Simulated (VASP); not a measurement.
Set up this calculation in VASP 6.6.1, as the native input.

* Task: single point
* Functional: PBE
* Potentials or basis: VASP PAW PBE potentials, release 64 (Si, O)
* Cutoff: 520 eV
* k mesh: 1 × 1 × 1
* Occupations: fermi-dirac, width 0.01 eV
* Spin: no spin polarisation
* Dipole correction: no
* Further INCAR settings: ALGO = Normal; EDIFF = 1e-06; NBANDS = 78

The structure of Si8O15 (a cell with a defect) (vacancy hop of O) lies in POSCAR:

```
Si8O15
1.0
    0.0000000000      5.0813926900      7.0944098900
    5.0813926900      0.0000000000      7.0944098900
    5.0813926900      5.0813926900      0.0000000000
Si O
8 15
Direct
    0.2461947277      0.2755717134      0.5591488561
    0.7593001127      0.7505721905      1.0331683218
    0.1310285453      0.6158533070      0.1508717303
    0.6926256667     -0.0251803015      0.6136691632
    0.3234906564      0.9896475953      0.3210812553
    0.8097243129      0.4502413697      0.8660688248
   -0.0438700990      0.0471474681      0.2265031007
    0.4533320751      0.5638606318      0.6998988121
    0.0478499432      0.3666349887      0.7460127331
    0.5506507663      0.9098282814      0.1921436270
    0.4387810168      0.1729845940      0.6604906476
    1.0230130167      0.8504902353      0.1633271006
    0.7357717124     -0.2057886612      0.5567766893
    0.9623809356      0.5921562522      1.1420257994
    0.1814383839      0.9855852486      0.2438645069
    0.6637316633      0.5067886659      0.7274694170
   -0.1598033511      0.2505294312      0.0544094103
    0.2373753034      0.1152251297      0.4915061718
    0.6966642566      0.6246158985      1.0030105229
    0.3099931042      0.5706236204      0.9374442396
    0.8094007646      0.0906848096      0.4531843949
    0.2389336861      0.4486899606      0.3508861099
    0.8006174306      0.8910292583      0.8176001529
```

The input as run:

INCAR

```
PREC = Accurate
ENCUT = 520
EDIFF = 1E-6
ISMEAR = -1
SIGMA = 0.01
LREAL = F
LASPH = T
NELM = 120
ALGO = Normal
ISIF = 2
LWAVE = F
LCHARG = F
GGA = PE
NBANDS = 78
GGA_COMPAT = F
```

KPOINTS

```
regular mesh
0
Gamma
  1 1 1
```

Potentials or basis: VASP PAW PBE potentials, release 64 (Si, O).

The run is started by

```bash
$ cat potpaw_PBE.64/Si/POTCAR potpaw_PBE.64/O/POTCAR > POTCAR
$ mpirun -np 1 vasp_gam > vasp.out
```

It gave:

| Property | Result |
| --- | --- |
| Pressure | -0.3 GPa |
| Largest force | 1.092 eV/Å |
| Band gap on the k mesh | 1.87 eV |

Caveat: the k points lie up to 0.98 Å⁻¹ apart.

Wall time 80 s on 1 thread of Intel(R) Xeon(R) Platinum 8488C (Sapphire Rapids), with other jobs on the host, peak memory 0.53 GiB.
